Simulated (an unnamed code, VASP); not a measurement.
## LaTaO in VASP and in the unnamed code

```
La Ta O
1.0
     3.47494    0.00000    0.00000
    -1.73747    3.00938    0.00000
     0.00000    0.00000    6.03971
La Ta O
1 1 1
Direct
  0.00000 0.00000 0.00000
  0.66667 0.33333 0.50000
  0.33333 0.66667 0.50000
```

Change from the starting cell: species swapped into the SrSbPt type (P-6m2, No. 187).

Alike in both runs: task relaxation of cell and atoms; functional PBE; k mesh 18 × 18 × 8; occupations gaussian, width 0.1 eV; no spin polarisation.

|  | VASP | unnamed code |
| --- | --- | --- |
| version | VASP 6.6.1 | unnamed code |
| potentials or method | VASP PAW PBE potentials, release 64 (La, Ta_pv, O) | scalar-relativistic, plane waves, PAW |
| plane-wave cutoff (eV) | 600 | 420 |
| valence electrons in the cell | 28 | 30 |

```tsv
	VASP	unnamed code	unnamed code less VASP
gap on the k mesh at the Fermi level, each at its own relaxed structure (eV)	none	none	-
relaxed volume (Å³/atom)	21.00	21.02	+0.018
relaxed length of the cell vector where the two differ most in proportion (Å)	5.995	6.015	+0.0203
```

A gap of «none» marks a metal or a gap that the smearing closes. VASP's potentials hold 28 valence electrons a cell and the unnamed code's 30, so a difference there can come from the potentials and not from the codes.

Spin-orbit coupling is off throughout.

Run times:

|  | VASP | unnamed code |
| --- | --- | --- |
| wall time | not given | 102 s |
| run on | 1 core | 1 thread |
| processor | AMD EPYC 7R13 (Zen 3) | Arm Neoverse V2 |
| launch command | `mpirun -np 1 vasp_std > vasp.out` | `dft run input.yaml --threads 1 --pin off --max-ram 2560MiB --backend cpu --events-out ev --progress --plain --runs-dir out` |

Each run was timed once on a shared host, so it is rough. The unnamed code's time covers its whole relaxation, of 4 steps. The unnamed code was a development build. These times show the scale of the cost.
